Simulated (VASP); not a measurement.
Set up this calculation in VASP 6.6.1, as the native input.

| Property | Result |
| --- | --- |
| Task | single point |
| Functional | r2SCAN |
| Potentials or basis | VASP PAW PBE potentials, release 64 (Si, O) |
| Cutoff | 660 eV |
| k mesh | 3 × 3 × 3 |
| Occupations | gaussian, width 0.01 eV |
| Spin | no spin polarisation |
| Dipole correction | no |
| Further INCAR settings | ALGO = Normal; EDIFF = 1e-06; NBANDS = 25 |

SiO2:

```
Si O
1.0
     5.02889    0.00000    0.00000
     0.54591    4.99917    0.00000
    -2.78740   -2.49959    3.35741
Si O
2 4
Direct
  0.00000 0.00000 0.00000
  0.75000 0.25000 0.50000
  0.99838 0.62500 0.87338
  0.37500 0.24838 0.37338
  0.75162 0.12500 0.12662
  0.87500 0.00162 0.62662
```

The input as run:

POSCAR

```
SiO2
1.0
    5.0288930000      0.0000000000      0.0000000000
    0.5459076097      4.9991749006      0.0000000000
   -2.7874003999     -2.4995875355      3.3574135832
Si O
2 4
Direct
    0.0000000000      0.0000000000      0.0000000000
    0.7500000000      0.2500000000      0.5000000000
    0.9983800000      0.6250000000      0.8733800000
    0.3750000000      0.2483800000      0.3733800000
    0.7516200000      0.1250000000      0.1266200000
    0.8750000000      0.0016200000      0.6266200000
```

INCAR.step1

```
ALGO = Normal ; EDIFF = 1E-5
ENCUT = 660 ; GGA = PE
GGA_COMPAT = False ; ISMEAR = 0
LASPH = True ; LCHARG = False
LREAL = False ; LWAVE = True
NBANDS = 25 ; NELM = 120
PREC = Accurate ; SIGMA = 0.01
```

INCAR.step2

```
ALGO = Normal ; EDIFF = 1E-6
ENCUT = 660 ; GGA_COMPAT = False
ISIF = 2 ; ISMEAR = 0
ISTART = 1 ; LASPH = True
LCHARG = True ; LELF = True
LMIXTAU = True ; LREAL = False
LVHAR = True ; LWAVE = False
METAGGA = R2SCAN ; NBANDS = 25
NELM = 120 ; PREC = Accurate
SIGMA = 0.01
```

KPOINTS

```
k-points
0
Gamma
  3 3 3
```

Potentials or basis: VASP PAW PBE potentials, release 64 (Si, O).

The run is started by

```sh
$ cat potpaw_PBE.64/Si/POTCAR potpaw_PBE.64/O/POTCAR > POTCAR
$ cp INCAR.step1 INCAR
$ mpirun -np 1 vasp_std > vasp.out
$ cp INCAR.step2 INCAR
$ mpirun -np 1 vasp_std > vasp.out
```

Results of the run:

| Item | Value |
| --- | --- |
| Pressure | -1.4 GPa |
| Largest force | 0.196 eV/Å |
| Band gap on the k mesh | 6.70 eV |

Caveat: the k points lie up to 0.52 Å⁻¹ apart; the PAW data sets were made with another functional, which shifts forces and pressure a little.

Run time: 2.2 min on 1 thread of Intel(R) Xeon(R) Processor (Emerald Rapids), on a shared host, peak memory 0.27 GiB.
